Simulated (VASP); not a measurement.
# V (Im-3m) in VASP: relaxation of cell and atoms with PBE+D3(BJ)

Aim: the relaxation of cell and atoms of V with PBE+D3(BJ).

All numbers are computed with VASP 6.6.1; they aren't measurements. Logs are shortened: lines on timing, memory, paths and dates and some standing lists are left out, and cuts for length are marked.

### Step 1. The cell of the first run

It takes space group Im-3m (No. 229, cubic). Conventional cell: a = 2.997 Å, b = 2.997 Å, c = 2.997 Å, α = 90.00°, β = 90.00°, γ = 90.00°. Within 3.4 Å of V (site symmetry m-3m) lie 14 V at 2.60 to 3.00 Å.

### Step 2. Relaxation of cell and atoms, PBE+D3(BJ)

INCAR reads:

```
SYSTEM = V
ALGO = Normal ; EDIFF = 1E-7
EDIFFG = -0.005 ; ENCUT = 500
GGA = PE ; GGA_COMPAT = .False.
IBRION = 2 ; ISIF = 3
ISMEAR = 0 ; IVDW = 12
LASPH = .True. ; LCHARG = .False.
LREAL = .False. ; LWAVE = .False.
NELM = 120 ; NELMIN = 4
NSW = 70 ; PREC = Accurate
SIGMA = 0.1
```

KPOINTS reads:

```
k-points
0
Gamma
  20 20 20
  0 0 0
```

POSCAR reads:

```
V
1.0
   -1.4986106527      1.4986106527      1.4986106527
    1.4986106527     -1.4986106527      1.4986106527
    1.4986106527      1.4986106527     -1.4986106527
V
1
Direct
    0.0000000000      0.0000000000      0.0000000000
```

Potentials or basis: VASP PAW PBE potentials, release 64 (V_sv).

Launch:

```bash
$ cat potpaw_PBE.64/V_sv/POTCAR > POTCAR
$ mpirun -np 1 vasp_std > vasp.out
```

OUTCAR:

```text
SYSTEM = V
   EDIFF = 1E-7
   EDIFFG = -0.005
   ENCUT = 500
   GGA = PE
   IBRION = 2
   ISIF = 3
   ISMEAR = 0
   IVDW = 12
   LASPH = .True.
   LREAL = .False.
   NELM = 120
   NELMIN = 4
   NSW = 70
   PREC = Accurate
 IVDW          = 12

 ion  position               nearest neighbor table
   1  0.000  0.000  0.000-

  LATTYP: Found a body centered cubic cell.
 ALAT       =     2.9972213054

  Lattice vectors:

 A1 = (  -1.4986106527,   1.4986106527,   1.4986106527)
 A2 = (   1.4986106527,  -1.4986106527,   1.4986106527)
 A3 = (   1.4986106527,   1.4986106527,  -1.4986106527)

Analysis of symmetry for initial positions (statically):
=====================================================================
 Subroutine PRICEL returns:
 Original cell was already a primitive cell.

 Routine SETGRP: Setting up the symmetry group for a
 body centered cubic supercell.

 Subroutine GETGRP returns: Found 48 space group operations
 (whereof 48 operations were pure point group operations)
 out of a pool of 48 trial point group operations.

The static configuration has the point symmetry O_h .

Analysis of symmetry for dynamics (positions and initial velocities):
=====================================================================
 Subroutine PRICEL returns:
 Original cell was already a primitive cell.

 Routine SETGRP: Setting up the symmetry group for a
 body centered cubic supercell.

 Subroutine GETGRP returns: Found 48 space group operations
 (whereof 48 operations were pure point group operations)
 out of a pool of 48 trial point group operations.

The dynamic configuration has the point symmetry O_h .

 Subroutine INISYM returns: Found 48 space group operations
 (whereof 48 operations are pure point group operations),
 and found     1 'primitive' translations

----------------------------------------------------------------------------------------

                                     Primitive cell

  volume of cell :      13.4625

  direct lattice vectors                    reciprocal lattice vectors
    -1.498610653  1.498610653  1.498610653     0.000000000  0.333642363  0.333642363
     1.498610653 -1.498610653  1.498610653     0.333642363  0.000000000  0.333642363
     1.498610653  1.498610653 -1.498610653     0.333642363  0.333642363  0.000000000

  length of vectors
     2.595669791  2.595669791  2.595669791     0.471841555  0.471841555  0.471841555

  position of ions in fractional coordinates (direct lattice)
     0.000000000  0.000000000  0.000000000

  ion indices of the primitive-cell ions
   primitive index   ion index
                 1           1

----------------------------------------------------------------------------------------

 KPOINTS: k-points

Automatic generation of k-mesh.
 Grid dimensions read from file:
 generate k-points for:   20   20   20

 Generating k-lattice:

  Cartesian coordinates                     Fractional coordinates (reciprocal lattice)
     0.000000000  0.016682118  0.016682118     0.050000000  0.000000000  0.000000000
     0.016682118  0.000000000  0.016682118     0.000000000  0.050000000  0.000000000
     0.016682118  0.016682118  0.000000000     0.000000000  0.000000000  0.050000000

  Length of vectors
     0.023592078  0.023592078  0.023592078

  Shift w.r.t. Gamma in fractional coordinates (k-lattice)
     0.000000000  0.000000000  0.000000000

 Subroutine IBZKPT returns following result:
 ===========================================

 Found    256 irreducible k-points:

 Following reciprocal coordinates:
            Coordinates               Weight
  0.000000  0.000000  0.000000      1.000000
  0.050000  0.000000  0.000000     12.000000
  0.100000  0.000000  0.000000     12.000000
  0.150000  0.000000  0.000000     12.000000
  0.200000  0.000000  0.000000     12.000000
  0.250000  0.000000  0.000000     12.000000
[... 16 lines left out ...]
  0.200000  0.100000  0.000000     48.000000
  0.250000  0.100000 -0.000000     48.000000
 [... further k-points ...]
   k-points           NKPTS =    256   k-points in BZ     NKDIM =    256   number of bands    NBANDS=     10
   number of dos      NEDOS =    301   number of ions     NIONS =      1
   total plane-waves  NPLWV =   8000
   dimension x,y,z NGX =    20 NGY =   20 NGZ =   20
   dimension x,y,z NGXF=    40 NGYF=   40 NGZF=   40
   ions per type =               1
   NGX,Y,Z   is equivalent  to a cutoff of  12.81, 12.81, 12.81 a.u.
   NGXF,Y,Z  is equivalent  to a cutoff of  25.62, 25.62, 25.62 a.u.
 SYSTEM =  V
   PREC   = accura    normal or accurate (medium, high low for compatibility)
   ISTART =      0    job   : 0-new  1-cont  2-samecut
   ICHARG =      2    charge: 1-file 2-atom 10-const
   ISPIN  =      1    spin polarized calculation?
   LNONCOLLINEAR =      F non collinear calculations
   LSORBIT =      F    spin-orbit coupling
   LASPH  =      T    aspherical Exc in radial PAW
   ENCUT  =  500.0 eV  36.75 Ry    6.06 a.u.   4.73  4.73  4.73*2*pi/ulx,y,z
   NELM   =    120;   NELMIN=  4; NELMDL= -5     # of ELM steps
   EDIFF  = 0.1E-06   stopping-criterion for ELM
   LREAL  =      F    real-space projection
   EDIFFG = -.5E-02   stopping-criterion for IOM
   NSW    =     70    number of steps for IOM
   IBRION =      2    ionic relax: 0-MD 1-quasi-New 2-CG
   NFREE  =      1    steps in history (QN), initial steepest desc. (CG)
   ISIF   =      3    stress and relaxation
   ISYM   =      2    0-nonsym 1-usesym 2-fastsym
   POTIM  = 0.5000    time-step for ionic-motion
   TEBEG  =    0.0;   TEEND  =   0.0 temperature during run
   PSTRESS=    0.0 pullay stress
   NELECT =      13.0000    total number of electrons
   NUPDOWN=      -1.0000    fix difference up-down
   EMIN   =  10.00;   EMAX   =-10.00  energy-range for DOS
   EFERMI =   0.00;   METHOD = LEGACY
   ISMEAR =     0;   SIGMA  =   0.10  broadening in eV -4-tet -1-fermi 0-gaus
   EFERMI_NEDOS =   21; number of points for ismear=-14 and -15
   IALGO  =     38    algorithm
   IMIX   =      4    mixing-type and parameters
     AMIX     =   0.40;   BMIX     =  1.00
     AMIX_MAG =   1.60;   BMIX_MAG =  1.00
  volume/ion in A,a.u.               =      13.46        90.85
  Fermi-wavevector in a.u.,A,eV,Ry     =   1.618131  3.057825 35.624807  2.618349
  Thomas-Fermi vector in A             =   2.712444
   LORBIT       =      0    0 simple, 1 ext, 2 COOP (PROOUT), +10 PAW based schemes
   GGA     = PE    functional components
   LHFCALC =     F    Hartree Fock is set to
   AEXX    =    0.0000 exact exchange contribution
   IVDW    =    12    specifies the selected vdW correction
   LEPSILON=     F    determine dielectric tensor
   LRPA    =     F    only Hartree local field effects (RPA)
 conjugate gradient relaxation of ions
 non-spin polarized calculation
 Gauss-broadening in eV      SIGMA  =   0.10
  energy-cutoff  :      500.00
  volume of cell :       13.46
 maximum number of plane-waves:       370
   NGX =  9   NGY =  9   NGZ =  9

--------------------------------------- Ionic step        1  -------------------------------------------

 number of electron      12.9999990 magnetization

 Free energy of the ion-electron system (eV)
  ---------------------------------------------------
  ext. energy  EPLUGINS =         0.00000000
  ---------------------------------------------------
  free energy    TOTEN  =        -8.99664399 eV

  energy without entropy =       -8.98787093  energy(sigma->0) =       -8.99225746

 E-fermi :   9.7099     XC(G=0): -12.9079

 val. band max:        9.7086230985   @ k =  -0.3000   0.3000   0.1500
 cond. band min:       9.7124949174   @ k =   0.1000   0.0500   0.0500
 fundamental gap:      0.0038718189
 Fermi energy:         9.7099296626

 k-point     1 :       0.0000    0.0000    0.0000
  band No.  band energies     occupation
      1     -54.0088      2.00000
      2     -27.3087      2.00000
      3     -27.3087      2.00000
      4     -27.3087      2.00000
      5       3.1259      2.00000
      6      10.1233      0.00000
      7      10.1233      0.00000
      8      10.1233      0.00000
      9      12.1339      0.00000
     10      12.1339      0.00000

 k-point     2 :       0.0500    0.0000    0.0000
  band No.  band energies     occupation
      1     -54.0041      2.00000
      2     -27.3319      2.00000
      3     -27.3158      2.00000
      4     -27.3090      2.00000
      5       3.2274      2.00000
      6      10.0799      0.00000
      7      10.1147      0.00000
      8      10.1955      0.00000
      9      12.0828      0.00000
     10      12.1365      0.00000

 k-point     3 :       0.1000    0.0000    0.0000
  band No.  band energies     occupation
      1     -53.9902      2.00000
      2     -27.3985      2.00000
      3     -27.3363      2.00000
      4     -27.3096      2.00000
      5       3.5250      2.00000
      6       9.9560      0.00050
      7      10.0773      0.00000
      8      10.4083      0.00000
      9      11.9581      0.00000
     10      12.1460      0.00000
[... 368 lines left out ...]
 VOLUME and BASIS-vectors are now :
 -----------------------------------------------------------------------------
  energy-cutoff  :      500.00
  volume of cell :       12.88
      direct lattice vectors                 reciprocal lattice vectors
    -1.476496279  1.476496279  1.476496279     0.000000000  0.338639526  0.338639526
     1.476496279 -1.476496279  1.476496279     0.338639526  0.000000000  0.338639526
     1.476496279  1.476496279 -1.476496279     0.338639526  0.338639526  0.000000000

 POSITION                                       TOTAL-FORCE (eV/Angst)
 -----------------------------------------------------------------------------------
      0.00000      0.00000     -0.00000        -0.000000      0.000000     -0.000000
 -----------------------------------------------------------------------------------
    total drift:                                0.000000     -0.000000      0.000000

  FREE ENERGIE OF THE ION-ELECTRON SYSTEM (eV)
  ---------------------------------------------------
  free  energy   TOTEN  =        -9.6922272961 eV

  energy  without entropy=       -9.6838028747  energy(sigma->0) =       -9.68801509

--------------------------------------- Ionic step        4  -------------------------------------------

 number of electron      13.0000005 magnetization

 Free energy of the ion-electron system (eV)
  ---------------------------------------------------
  ext. energy  EPLUGINS =         0.00000000
  ---------------------------------------------------
  free energy    TOTEN  =        -8.97978372 eV

  energy without entropy =       -8.97136608  energy(sigma->0) =       -8.97557490

 E-fermi :  10.2884     XC(G=0): -13.1566

 val. band max:       10.2748415064   @ k =  -0.2000   0.2500   0.0500
 cond. band min:      10.2896359602   @ k =   0.3000   0.0000   0.0000
 fundamental gap:      0.0147944538
 Fermi energy:        10.2884320721

 k-point     1 :       0.0000    0.0000    0.0000
  band No.  band energies     occupation
      1     -53.3792      2.00000
      2     -26.5997      2.00000
      3     -26.5997      2.00000
      4     -26.5997      2.00000
      5       3.6109      2.00000
      6      10.7103      0.00000
      7      10.7103      0.00000
      8      10.7103      0.00000
      9      12.8385      0.00000
     10      12.8385      0.00000

 k-point     2 :       0.0500    0.0000    0.0000
  band No.  band energies     occupation
      1     -53.3735      2.00000
      2     -26.6265      2.00000
      3     -26.6078      2.00000
      4     -26.6000      2.00000
      5       3.7168      2.00000
      6      10.6638      0.00000
      7      10.7010      0.00000
      8      10.7871      0.00000
      9      12.7832      0.00000
     10      12.8414      0.00000

 k-point     3 :       0.1000    0.0000    0.0000
  band No.  band energies     occupation
      1     -53.3570      2.00000
      2     -26.7035      2.00000
      3     -26.6311      2.00000
      4     -26.6006      2.00000
      5       4.0268      2.00000
      6      10.5311      0.00060
      7      10.6608      0.00000
      8      11.0136      0.00000
      9      12.6486      0.00000
     10      12.8514      0.00000
[... 290 lines left out ...]
 VOLUME and BASIS-vectors are now :
 -----------------------------------------------------------------------------
  energy-cutoff  :      500.00
  volume of cell :       12.86
      direct lattice vectors                 reciprocal lattice vectors
    -1.476053992  1.476053992  1.476053992     0.000000000  0.338740996  0.338740996
     1.476053992 -1.476053992  1.476053992     0.338740996  0.000000000  0.338740996
     1.476053992  1.476053992 -1.476053992     0.338740996  0.338740996  0.000000000

 POSITION                                       TOTAL-FORCE (eV/Angst)
 -----------------------------------------------------------------------------------
      0.00000      0.00000      2.95211         0.000000      0.000000      0.000000
 -----------------------------------------------------------------------------------
    total drift:                               -0.000000     -0.000000      0.000000

  FREE ENERGIE OF THE ION-ELECTRON SYSTEM (eV)
  ---------------------------------------------------
  free  energy   TOTEN  =        -9.6922296505 eV

  energy  without entropy=       -9.6838120124  energy(sigma->0) =       -9.68802083

 reached required accuracy - stopping structural energy minimisation
```

It took 50 s on 1 thread of Intel Xeon 8481C, shared host; peak memory 0.17 GiB.

Results:

```yaml
Free_energy: -9.6922 eV
Relaxed_volume: 12.86 Å³/atom
Relaxed_cell: a = 2.557 Å, b = 2.557 Å, c = 2.557 Å, α = 109.47°, β = 109.47°, γ = 109.47°
Space_group_after_relaxing_to_0.1_Å: Im-3m (No. 229)
Energy_gained_by_relaxing: 16.1 meV/atom
Ionic_steps: 4
Pressure_after_relaxing: 0.1 GPa
Band_gap_on_the_k_mesh: zero (an odd number of electrons rules out a gap without spin polarisation)
Dispersion_energy_per_atom: -0.712 eV
```

Step by step:
```tsv
step	energy change (eV)	largest force (eV/Å)	pressure (GPa)	volume (Å³)
1	0.0000	0.0000	-8.36	13.46
2	0.0121	0.0000	12.97	12.14
3	-0.0161	0.0000	-0.12	12.88
4	-0.0161	0.0000	0.06	12.86
```

Final structure:
```
V
1.0
    -1.47605    1.47605    1.47605
     1.47605   -1.47605    1.47605
     1.47605    1.47605   -1.47605
V
1
Direct
  0.00000 0.00000 0.00000
```

Levels at points of the mesh, in eV from the Fermi level:
| k point | band 2 | band 3 | band 4 | band 5 | band 6 | band 7 | band 8 | band 9 | band 10 |
| --- | --- | --- | --- | --- | --- | --- | --- | --- | --- |
| (0.00, 0.00, 0.00) | -36.89 | -36.89 | -36.89 | -6.68 | 0.42 | 0.42 | 0.42 | 2.55 | 2.55 |
| (0.50, 0.00, 0.00) | -37.93 | -37.21 | -36.90 | -3.33 | -1.22 | 1.82 | 2.56 | 2.94 | 4.37 |
| (0.50, 0.50, 0.50) | -37.59 | -37.59 | -37.59 | -3.21 | -3.21 | 3.95 | 3.95 | 3.95 | 10.65 |
